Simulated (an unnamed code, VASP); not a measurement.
**YN: VASP beside the unnamed code**

```xyz
2
Lattice="0.0000 2.4285 2.4285 2.4285 0.0000 2.4285 2.4285 2.4285 0.0000" Properties=species:S:1:pos:R:3 pbc="T T T"
Y     0.0000    0.0000    0.0000
N     2.4285    2.4285    2.4285
```

Change from the starting cell: strained cell.

Alike in both runs: functional PBE; k mesh 10 × 10 × 10; occupations gaussian, width 0.01 eV; no spin polarisation.

The unnamed code relaxed the structure, and its values are those at the end. VASP's run is a single point on that final structure, the one shown.

|  | VASP | unnamed code |
| --- | --- | --- |
| version | VASP 6.6.1 | unnamed code |
| potentials or method | VASP PAW PBE potentials, release 64 (Y_sv, N) | scalar-relativistic, plane waves, PAW |
| plane-wave cutoff (eV) | 600 | 420 |
| valence electrons in the cell | 16 | 16 |

The unnamed code gave:

* gap on the k mesh at the Fermi level (eV): 0.15
* least direct gap on the mesh (eV): 0.53
* pressure (GPa): 5.1

Q: Which values does VASP return?

A: gap on the k mesh at the Fermi level (eV): 0.15; least direct gap on the mesh (eV): 0.53; pressure (GPa): 4.9.

The unnamed code's warnings: stress scf threshold loose.

Time and hardware:

|  | VASP | unnamed code |
| --- | --- | --- |
| wall time | not given | 0.36 s |
| run on | 1 core | 4 threads |
| processor | Intel Xeon 8259CL | Intel Xeon 6975P-C (Granite Rapids) |
| launch command | `mpirun -np 1 vasp_std > vasp.out` | `dft run input.yaml --threads 4 --pin off --max-ram 10240MiB --backend cpu --events-out ev --progress --plain --runs-dir out` |

Each time is that of a single run on a host shared with other jobs, which can slow it. The unnamed code's time covers its whole relaxation. The unnamed code was a development build. These times show the scale of the cost.
